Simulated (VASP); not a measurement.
Wanted: the native input for a VASP 6.6.1 run.

- Task: single point
- Functional: PBE
- Dispersion: D3(BJ)
- Potentials or basis: VASP PAW PBE potentials, release 64 (S, Hf_pv)
- Cutoff: 400 eV
- k mesh: 12 × 12 × 1
- Occupations: gaussian, width 0.04 eV
- Spin: no spin polarisation
- Dipole correction: yes
- Further INCAR settings: ALGO = Normal; EDIFF = 1e-06; NBANDS = 18; NELMDL = -8

The structure of HfS2 lies in POSCAR:

```
HfS2
1.0
    3.6177832670      0.0000000000      0.0000000000
   -1.8088916335      3.1330922147      0.0000000000
    0.0000000000      0.0000000000     22.4800000000
S Hf
2 1
Direct
    0.3333333333      0.6666666667      0.3385259216
    0.6666666667      0.3333333333      0.4681598222
    0.0000000000      0.0000000000      0.4031864010
```

One way to write it, as run:

INCAR

```
SYSTEM = HfS2
ALGO = Normal ; DIPOL = 0.5 0.5 0.403
EDIFF = 1E-6 ; ENCUT = 400
GGA = PE ; GGA_COMPAT = .FALSE.
IDIPOL = 3 ; ISIF = 2
ISMEAR = 0 ; IVDW = 12
LASPH = .TRUE. ; LCHARG = .FALSE.
LDIPOL = .TRUE. ; LREAL = .FALSE.
LWAVE = .FALSE. ; NBANDS = 18
NELM = 120 ; NELMDL = -8
PREC = Accurate ; SIGMA = 0.04
```

KPOINTS

```
k-points
0
G
  12 12 1
  0 0 0
```

Potentials or basis: VASP PAW PBE potentials, release 64 (S, Hf_pv).

Launch:

```bash
$ cat potpaw_PBE.64/S/POTCAR potpaw_PBE.64/Hf_pv/POTCAR > POTCAR
$ mpirun -np 1 vasp_std > vasp.out
```

Results of the run:

```json
{
  "Largest force": "0.112 eV/Å",
  "Band gap on the k mesh": "1.22 eV (least direct gap 2.08 eV)",
  "Dispersion energy per atom": "-0.229 eV"
}
```

Caveat: spin-orbit coupling is left out, which moves the levels of the heavy elements.

It took 82 s on 1 thread of Intel Xeon 8481C (shared host), peak memory 0.29 GiB.
